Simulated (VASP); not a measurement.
Write the native input for VASP 6.6.1 that does the following.

```yaml
Task: single point
Functional: PBEsol
Potentials_or_basis: VASP PAW PBE potentials, release 64 (Mn_pv, Br)
Cutoff: 520 eV
k_mesh: 4 × 4 × 4
Occupations: gaussian, width 0.05 eV
Spin: collinear spin, ferromagnetic start
Starting_moments: "[4.98, 4.98, 0.0, 0.0, 0.0, 0.0, 0.0, 0.0] μB"
Hubbard_terms: Mn d U = 7.0 eV
Dipole_correction: no
Further_INCAR_settings: ALGO = Normal; EDIFF = 1e-07; NBANDS = 48
```

The structure of MnBr3 lies in POSCAR:

```
MnBr3
1.0
    5.2445043200      0.0000000000      5.2445043200
    0.0000000000      5.2445043200      5.2445043200
    0.0000000000      0.0000000000     10.4890086400
Mn Br
2 6
Direct
    0.0000000000      0.0000000000      0.0000000000
    0.0000000000      0.0000000000      0.5000000000
    0.5000000000      0.0000000000      0.7500000000
    0.0000000000      0.0000000000      0.2500000000
    0.0000000000      0.5000000000      0.7500000000
    0.5000000000      0.0000000000      0.2500000000
    0.0000000000      0.0000000000      0.7500000000
    0.0000000000      0.5000000000      0.2500000000
```

These files were run (other wordings do the same):

INCAR

```
SYSTEM = MnBr3
PREC = Accurate ; ENCUT = 520
EDIFF = 1E-7 ; ISMEAR = 0
SIGMA = 0.05 ; LREAL = .False.
LASPH = .True. ; NELM = 150
ALGO = Normal ; ISIF = 2
LWAVE = .False. ; LCHARG = .True.
ISPIN = 2 ; MAGMOM = 4.98 4.98 0 0 0 0 0 0
LORBIT = 11 ; LMAXMIX = 4
LDAU = .True. ; LDAUTYPE = 2
LDAUL = 2 -1 ; LDAUU = 7 0
LDAUJ = 0 0 ; LDAUPRINT = 1
GGA = PS ; LELF = .True.
LVHAR = .True. ; NBANDS = 48
```

KPOINTS

```
Automatic mesh
0
Gamma
  4 4 4
  0 0 0
```

Potentials or basis: VASP PAW PBE potentials, release 64 (Mn_pv, Br).

Command:

```bash
$ cat potpaw_PBE.64/Mn_pv/POTCAR potpaw_PBE.64/Br/POTCAR > POTCAR
$ mpirun -np 1 vasp_std > vasp.out
```

It gave:

The pressure is -0.3 GPa, the net moment is 9.77 μB per cell and the site moments are Mn +4.62; Br +0.01 μB. The valence electrons inside the program's atomic spheres are Mn 11.26; Br 4.81.

Caveat: the PAW data sets were made with another functional, which shifts forces and pressure a little.

Wall time 16 min on 1 thread of Intel Xeon 8259CL, on a shared host, peak memory 0.81 GiB.
